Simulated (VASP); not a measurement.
# Ti4C3 (C2/m) in VASP: further runs

Runs on Ti4C3. Level: PBE. Tasks: single point, relaxation of cell and atoms.

Everything below comes from runs of VASP 6.6.1. Logs are shortened: lines on timing, memory, paths and dates and some standing lists are left out, and cuts for length are marked.

## 1. The cell of the first run

It takes space group C2/m (No. 12, monoclinic). Conventional cell: a = 11.187 Å, b = 3.102 Å, c = 5.265 Å, α = 90.00°, β = 117.42°, γ = 90.00°. Ti (site symmetry m) has 4 C at 2.08 to 2.18 Å within 2.8 Å. Within 2.8 Å of Ti (site symmetry m) lie 5 C at 2.13 to 2.21 Å. C (site symmetry m) has 6 Ti at 2.08 to 2.21 Å and 1 C at 2.60 Å within 2.8 Å. Within 2.9 Å of C (site symmetry 2/m) lie 6 Ti at 2.16 to 2.18 Å and 2 C at 2.60 Å.

The cell was generated, and may not be a known phase.

## 2. Single point, PBE

Input file INCAR:

```
  PREC = Accurate
  ENCUT = 520
  EDIFF = 1E-6
  ISMEAR = 0
  SIGMA = 0.1
  LREAL = F
  LASPH = T
  NELM = 80
  ALGO = Normal
  ISIF = 2
  LWAVE = F
  LCHARG = F
  GGA = PE
  NBANDS = 39
```

Input file KPOINTS:

```
Automatic mesh
0
Gamma
  10 10 8
```

Input file POSCAR:

```
Ti4C3
1.0
    5.5932765883     -1.5508179621      0.0027107377
    5.5932765883      1.5508179621      0.0027107377
   -2.4265980826      0.0000000000      4.6725114740
Ti C
4 3
Direct
    0.1315898463      0.1315898463      0.4596541114
    0.8684101537      0.8684101537      0.5403458886
    0.3713629972      0.3713629972      0.0252517821
    0.6286370028      0.6286370028      0.9747482179
    0.2621220403      0.2621220403      0.2662528973
    0.7378779597      0.7378779597      0.7337471027
    0.0000000000      0.0000000000      0.0000000000
```

Potentials or basis: VASP PAW PBE potentials, release 64 (Ti_sv, C).

Run with:

```bash
$ cat potpaw_PBE.64/Ti_sv/POTCAR potpaw_PBE.64/C/POTCAR > POTCAR
$ mpirun -np 1 vasp_std > vasp.out
```

OUTCAR:

```text
PREC = Accurate
   ENCUT = 520
   EDIFF = 1E-6
   ISMEAR = 0
   LREAL = F
   LASPH = T
   NELM = 80
   ISIF = 2
   GGA = PE

 ion  position               nearest neighbor table
   1  0.132  0.132  0.460-   6 2.08   6 2.08   5 2.13   7 2.18
   2  0.868  0.868  0.540-   5 2.08   5 2.08   6 2.13   7 2.18
   3  0.371  0.371  0.025-   5 2.13   7 2.16   7 2.16   6 2.21   6 2.21
   4  0.629  0.629  0.975-   6 2.13   7 2.16   7 2.16   5 2.21   5 2.21
   5  0.262  0.262  0.266-   2 2.08   2 2.08   3 2.13   1 2.13   4 2.21   4 2.21
   6  0.738  0.738  0.734-   1 2.08   1 2.08   4 2.13   2 2.13   3 2.21   3 2.21
   7  0.000  0.000  0.000-   4 2.16   4 2.16   3 2.16   3 2.16   1 2.18   2 2.18

  LATTYP: Found a base centered monoclinic cell.
 ALAT       =    11.1865544903
 B/A-ratio  =     0.2772646329
 C/A-ratio  =     0.4706586891
 COS(beta)  =    -0.4604578739

  Lattice vectors:

 A1 = (   5.5932765883,  -1.5508179621,   0.0027107377)
 A2 = (   5.5932765883,   1.5508179621,   0.0027107377)
 A3 = (  -2.4265980826,   0.0000000000,   4.6725114740)

Analysis of symmetry for initial positions (statically):
=====================================================================
 Subroutine PRICEL returns:
 Original cell was already a primitive cell.

 Routine SETGRP: Setting up the symmetry group for a
 base centered monoclinic supercell.

 Subroutine GETGRP returns: Found  4 space group operations
 (whereof  4 operations were pure point group operations)
 out of a pool of  4 trial point group operations.

The static configuration has the point symmetry C_2h.

Analysis of symmetry for dynamics (positions and initial velocities):
=====================================================================
 Subroutine PRICEL returns:
 Original cell was already a primitive cell.

 Routine SETGRP: Setting up the symmetry group for a
 base centered monoclinic supercell.

 Subroutine GETGRP returns: Found  4 space group operations
 (whereof  4 operations were pure point group operations)
 out of a pool of  4 trial point group operations.

The dynamic configuration has the point symmetry C_2h.

 Subroutine INISYM returns: Found  4 space group operations
 (whereof  4 operations are pure point group operations),
 and found     1 'primitive' translations

----------------------------------------------------------------------------------------

                                     Primitive cell

  volume of cell :      81.0806

  direct lattice vectors                    reciprocal lattice vectors
     5.593276588 -1.550817962  0.002710738     0.089370547 -0.322410504  0.046413240
     5.593276588  1.550817962  0.002710738     0.089370547  0.322410504  0.046413240
    -2.426598083  0.000000000  4.672511474    -0.000103696  0.000000000  0.213963813

  length of vectors
     5.804290369  5.804290369  5.265049072     0.337771840  0.337771840  0.213963838

  position of ions in fractional coordinates (direct lattice)
     0.131589846  0.131589846  0.459654111
     0.868410154  0.868410154  0.540345889
     0.371362997  0.371362997  0.025251782
     0.628637003  0.628637003  0.974748218
     0.262122040  0.262122040  0.266252897
     0.737877960  0.737877960  0.733747103
     0.000000000  0.000000000  0.000000000

  ion indices of the primitive-cell ions
   primitive index   ion index
                 1           1
                 2           2
                 3           3
                 4           4
                 5           5
                 6           6
                 7           7

----------------------------------------------------------------------------------------

 KPOINTS: Automatic mesh

Automatic generation of k-mesh.
 Grid dimensions read from file:
 generate k-points for:   10   10    8

 Generating k-lattice:

  Cartesian coordinates                     Fractional coordinates (reciprocal lattice)
     0.008937055 -0.032241050  0.004641324     0.100000000  0.000000000  0.000000000
     0.008937055  0.032241050  0.004641324     0.000000000  0.100000000  0.000000000
    -0.000012962  0.000000000  0.026745477     0.000000000  0.000000000  0.125000000

  Length of vectors
     0.033777184  0.033777184  0.026745480

  Shift w.r.t. Gamma in fractional coordinates (k-lattice)
     0.000000000  0.000000000  0.000000000

 Subroutine IBZKPT returns following result:
 ===========================================

 Found    227 irreducible k-points:

 Following reciprocal coordinates:
            Coordinates               Weight
  0.000000  0.000000  0.000000      1.000000
  0.100000 -0.000000  0.000000      4.000000
  0.200000 -0.000000  0.000000      4.000000
  0.300000 -0.000000  0.000000      4.000000
  0.400000 -0.000000  0.000000      4.000000
  0.500000 -0.000000  0.000000      2.000000
[... 16 lines left out ...]
  0.300000  0.300000  0.000000      2.000000
  0.400000  0.300000  0.000000      4.000000
 [... further k-points ...]
   k-points           NKPTS =    227   k-points in BZ     NKDIM =    227   number of bands    NBANDS=     39
   number of dos      NEDOS =    301   number of ions     NIONS =      7
   total plane-waves  NPLWV =  92160
   dimension x,y,z NGX =    48 NGY =   48 NGZ =   40
   dimension x,y,z NGXF=    96 NGYF=   96 NGZF=   80
   ions per type =               4   3
   NGX,Y,Z   is equivalent  to a cutoff of  13.75, 13.75, 12.63 a.u.
   NGXF,Y,Z  is equivalent  to a cutoff of  27.50, 27.50, 25.26 a.u.
 SYSTEM =  unknown system
   PREC   = accura    normal or accurate (medium, high low for compatibility)
   ISTART =      0    job   : 0-new  1-cont  2-samecut
   ICHARG =      2    charge: 1-file 2-atom 10-const
   ISPIN  =      1    spin polarized calculation?
   LNONCOLLINEAR =      F non collinear calculations
   LSORBIT =      F    spin-orbit coupling
   LASPH  =      T    aspherical Exc in radial PAW
   ENCUT  =  520.0 eV  38.22 Ry    6.18 a.u.  10.79 10.79  9.79*2*pi/ulx,y,z
   NELM   =     80;   NELMIN=  2; NELMDL= -5     # of ELM steps
   EDIFF  = 0.1E-05   stopping-criterion for ELM
   LREAL  =      F    real-space projection
   EDIFFG = 0.1E-04   stopping-criterion for IOM
   NSW    =      0    number of steps for IOM
   IBRION =     -1    ionic relax: 0-MD 1-quasi-New 2-CG
   NFREE  =      0    steps in history (QN), initial steepest desc. (CG)
   ISIF   =      2    stress and relaxation
   ISYM   =      2    0-nonsym 1-usesym 2-fastsym
   POTIM  = 0.5000    time-step for ionic-motion
   TEBEG  =    0.0;   TEEND  =   0.0 temperature during run
   PSTRESS=    0.0 pullay stress
   NELECT =      60.0000    total number of electrons
   NUPDOWN=      -1.0000    fix difference up-down
   EMIN   =  10.00;   EMAX   =-10.00  energy-range for DOS
   EFERMI =   0.00;   METHOD = LEGACY
   ISMEAR =     0;   SIGMA  =   0.10  broadening in eV -4-tet -1-fermi 0-gaus
   EFERMI_NEDOS =   21; number of points for ismear=-14 and -15
   IALGO  =     38    algorithm
   IMIX   =      4    mixing-type and parameters
     AMIX     =   0.40;   BMIX     =  1.00
     AMIX_MAG =   1.60;   BMIX_MAG =  1.00
  volume/ion in A,a.u.               =      11.58        78.17
  Fermi-wavevector in a.u.,A,eV,Ry     =   1.480766  2.798241 29.833043  2.192667
  Thomas-Fermi vector in A             =   2.594759
   LORBIT       =      0    0 simple, 1 ext, 2 COOP (PROOUT), +10 PAW based schemes
   GGA     = PE    functional components
   LHFCALC =     F    Hartree Fock is set to
   AEXX    =    0.0000 exact exchange contribution
   IVDW    =     0    specifies the selected vdW correction
   LEPSILON=     F    determine dielectric tensor
   LRPA    =     F    only Hartree local field effects (RPA)
 non-spin polarized calculation
 Gauss-broadening in eV      SIGMA  =   0.10
  energy-cutoff  :      520.00
  volume of cell :       81.08
 maximum number of plane-waves:      2209
 NGX is ok and might be reduce to    48

 number of electron      60.0000000 magnetization

 Free energy of the ion-electron system (eV)
  ---------------------------------------------------
  ext. energy  EPLUGINS =         0.00000000
  ---------------------------------------------------
  free energy    TOTEN  =       -64.05215634 eV

  energy without entropy =      -64.03915272  energy(sigma->0) =      -64.04565453

 E-fermi :   8.8392     XC(G=0): -12.1902

 val. band max:        8.8382022613   @ k =  -0.3000   0.1000   0.1250
 cond. band min:       8.8428592454   @ k =  -0.2000   0.1000   0.2500
 fundamental gap:      0.0046569841
 Fermi energy:         8.8391903326

 k-point     1 :       0.0000    0.0000    0.0000
  band No.  band energies     occupation
      1     -47.8244      2.00000
      2     -47.7438      2.00000
      3     -47.7378      2.00000
      4     -47.7268      2.00000
      5     -24.3422      2.00000
      6     -24.3361      2.00000
[... 31 lines left out ...]
     38      11.2000      0.00000
     39      11.7284      0.00000

 k-point     2 :       0.1000   -0.0000    0.0000
  band No.  band energies     occupation
      1     -47.8195      2.00000
      2     -47.7424      2.00000
      3     -47.7366      2.00000
      4     -47.7264      2.00000
      5     -24.3302      2.00000
      6     -24.3219      2.00000
[... 31 lines left out ...]
     38      11.6153      0.00000
     39      11.8553      0.00000

 k-point     3 :       0.2000   -0.0000    0.0000
  band No.  band energies     occupation
      1     -47.8060      2.00000
      2     -47.7387      2.00000
      3     -47.7334      2.00000
      4     -47.7261      2.00000
      5     -24.2952      2.00000
      6     -24.2851      2.00000
[... 31 lines left out ...]
     38      11.5921      0.00000
     39      12.0608      0.00000

 k-point     4 :       0.3000   -0.0000    0.0000
  band No.  band energies     occupation
      1     -47.7870      2.00000
      2     -47.7343      2.00000
      3     -47.7302      2.00000
      4     -47.7272      2.00000
      5     -24.2485      2.00000
      6     -24.2411      2.00000
[... 31 lines left out ...]
     38      11.5209      0.00000
     39      11.9542      0.00000
[... 754 lines left out ...]
     38      11.8115      0.00000
     39      11.8204      0.00000

 k-point    23 :       0.3000    0.3000    0.0000
  band No.  band energies     occupation
      1     -47.8106      2.00000
      2     -47.7587      2.00000
      3     -47.7402      2.00000
      4     -47.7233      2.00000
      5     -24.3293      2.00000
      6     -24.2558      2.00000
[... 31 lines left out ...]
     38      11.6617      0.00000
     39      11.7517      0.00000

 k-point    24 :       0.4000    0.3000    0.0000
  band No.  band energies     occupation
      1     -47.8027      2.00000
      2     -47.7603      2.00000
      3     -47.7389      2.00000
      4     -47.7231      2.00000
      5     -24.3130      2.00000
      6     -24.2349      2.00000
[... 31 lines left out ...]
     38      11.6760      0.00000
     39      12.0984      0.00000

 [... further k-points ...]
[... 5 lines left out ...]
  --------------------------------------------------------------------------------------
  -------------------------------------------------------------------------------------
  Total        0.0769475      0.1079367      0.0871015      0.0000000      0.0000000     -0.0070690
  in kB        1.5205069      2.1328627      1.7211522      0.0000000      0.0000000     -0.1396854
  external PRESSURE =       1.7915073 kB  Pullay stress =       0.0000000 kB

 VOLUME and BASIS-vectors are now :
 -----------------------------------------------------------------------------
  energy-cutoff  :      520.00
  volume of cell :       81.08
      direct lattice vectors                 reciprocal lattice vectors
     5.593276588 -1.550817962  0.002710738     0.089370547 -0.322410504  0.046413240
     5.593276588  1.550817962  0.002710738     0.089370547  0.322410504  0.046413240
    -2.426598083  0.000000000  4.672511474    -0.000103696  0.000000000  0.213963813

 POSITION                                       TOTAL-FORCE (eV/Angst)
 -----------------------------------------------------------------------------------
      0.35664      0.00000      2.14845        -0.018176      0.000000     -0.002805
      8.40331      0.00000      2.52948         0.018176      0.000000      0.002805
      4.09300      0.00000      0.12000         0.002137      0.000000      0.006760
      4.66696      0.00000      4.55793        -0.002137      0.000000     -0.006760
      2.28615      0.00000      1.24549         0.001778      0.000000     -0.003208
      6.47380      0.00000      3.43244        -0.001778      0.000000      0.003208
      0.00000      0.00000      0.00000         0.000000      0.000000      0.000000
 -----------------------------------------------------------------------------------
    total drift:                                0.000000      0.000000     -0.000000

  FREE ENERGIE OF THE ION-ELECTRON SYSTEM (eV)
  ---------------------------------------------------
  free  energy   TOTEN  =       -64.0521563405 eV

  energy  without entropy=      -64.0391527208  energy(sigma->0) =      -64.04565453
```

It took 35 min on 1 thread of AMD EPYC (Zen 3), shared host; peak memory 0.65 GiB.

What came out:

| Property | Result |
| --- | --- |
| Free energy | -64.0522 eV |
| Pressure | 0.2 GPa |
| Largest force | 0.018 eV/Å |
| Band gap on the k mesh | zero (bands 30 and 31 overlap by 0.79 eV) |

Forces on the atoms (eV/Å):
```
Ti  -0.018  0.000 -0.003
Ti   0.018  0.000  0.003
Ti   0.002  0.000  0.007
Ti  -0.002  0.000 -0.007
C    0.002  0.000 -0.003
C   -0.002  0.000  0.003
C    0.000  0.000  0.000
```

Levels at points of the mesh, in eV from the Fermi level:
| k point | band 28 | band 29 | band 30 | band 31 | band 32 | band 33 |
| --- | --- | --- | --- | --- | --- | --- |
| (0.00, 0.00, 0.00) | -1.44 | -0.98 | 0.59 | 0.84 | 1.05 | 1.39 |
| (0.50, 0.00, 0.00) | -1.67 | -0.79 | -0.25 | 0.27 | 0.60 | 1.61 |
| (0.50, 0.50, 0.00) | -1.32 | -1.30 | -0.74 | 0.55 | 1.41 | 2.05 |
| (0.00, 0.00, 0.50) | -1.59 | -0.53 | -0.49 | 0.41 | 1.04 | 1.43 |
| (0.50, 0.00, 0.50) | -1.52 | -1.38 | -0.81 | 0.37 | 1.68 | 2.25 |
| (0.50, 0.50, 0.50) | -2.03 | -0.75 | -0.26 | 0.21 | 1.23 | 1.37 |

[end of part 1 of 2]
